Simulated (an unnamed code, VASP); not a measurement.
NbH2 in VASP and in the unnamed code

POSCAR

```
NbH2
1.0
    0.0000000000      2.2815000000      2.2815000000
    2.2815000000      0.0000000000      2.2815000000
    2.2815000000      2.2815000000      0.0000000000
Nb H
1 2
Direct
   -0.0900000000      0.0300000000      0.0300000000
    0.3400000000      0.2200000000      0.2200000000
    0.7500000000      0.7500000000      0.7500000000
```

Contents of INCAR.step1:

```
SYSTEM = NbH2
  ALGO = Normal
  EDIFF = 1E-5
  ENCUT = 440
  GGA = PE
  GGA_COMPAT = .False.
  ISMEAR = -1
  LASPH = .True.
  LCHARG = .False.
  LREAL = .False.
  LWAVE = .True.
  NBANDS = 14
  NELM = 120
  PREC = Accurate
  SIGMA = 0.05
```

File INCAR.step2:

```
SYSTEM = NbH2
  ALGO = Normal
  EDIFF = 1E-8
  ENCUT = 440
  GGA_COMPAT = .False.
  ISIF = 2
  ISMEAR = -1
  ISTART = 1
  LASPH = .True.
  LCHARG = .False.
  LEFG = .True.
  LMIXTAU = .True.
  LREAL = .False.
  LWAVE = .False.
  METAGGA = R2SCAN
  NBANDS = 14
  NELM = 120
  PREC = Accurate
  SIGMA = 0.05
```

The input KPOINTS:

```
k-points
0
Gamma
  11 11 11
  0 0 0
```

Input for the unnamed code:

```yaml
crystal:
  lattice:
    - [0.0, 2.2815, 2.2815]
    - [2.2815, 0.0, 2.2815]
    - [2.2815, 2.2815, 0.0]
  atoms:
    - { symbol: Nb, position: [-0.09, 0.03, 0.03] }
    - { symbol: H, position: [0.34, 0.22, 0.22] }
    - { symbol: H, position: [0.75, 0.75, 0.75] }
kpoints:
  mp_grid: { grid: [11, 11, 11] }
scf:
  occupations: { method: fermi_dirac, width: 0.05 }
hamiltonian:
  xc: r2scan
  pseudopotentials: { kind: paw }
output:
  forces: true
  stress: true
  eigenvalues: true
  efg: { contact_densities: true }
  populations: true
```

Change from the starting cell: shortest bond scaled by 0.76, PAW files.

Alike in both runs: task electric field gradients; functional r2SCAN; k mesh 11 × 11 × 11; occupations fermi-dirac, width 0.05 eV; no spin polarisation.

|  | VASP | unnamed code |
| --- | --- | --- |
| version | VASP 6.6.1 | unnamed code |
| potentials or method | VASP PAW PBE potentials, release 64 (Nb_sv, H) | PAW with the unnamed code's default frozen-core files, scalar-relativistic |
| plane-wave cutoff (eV) | 440 | 500 |
| valence electrons in the cell | 15 | 15 |

|  | VASP | unnamed code | unnamed code less VASP |
| --- | --- | --- | --- |
| pressure (GPa) | 12.8 | 13.5 | +0.71 |
| traceless stress, the component that is largest in VASP (GPa) | -16.21 | -16.09 | +0.117 |
| rms of the force components (eV/Å) | 3.271 | 3.258 | -0.0133 |
| size of Vzz on the site where it differs most (V/Å²) | 66.6 | 63.2 | -3.37 |

VASP's potentials were made for PBE, not for r2SCAN. Atom by atom the forces differ by 0.013 eV/Å (rms over components).

Run times:

- unnamed code: 6.3 s of wall time on 1 thread of an Intel Xeon 6975P-C (Granite Rapids), started by `dft run input.yaml --threads 1 --pin off --max-ram 3072MiB --backend cpu --events-out ev --progress --plain --runs-dir out`.

Each run was timed once on a host shared with other jobs, which can slow it. A time includes anything else that the run computed. The unnamed code was a development build.
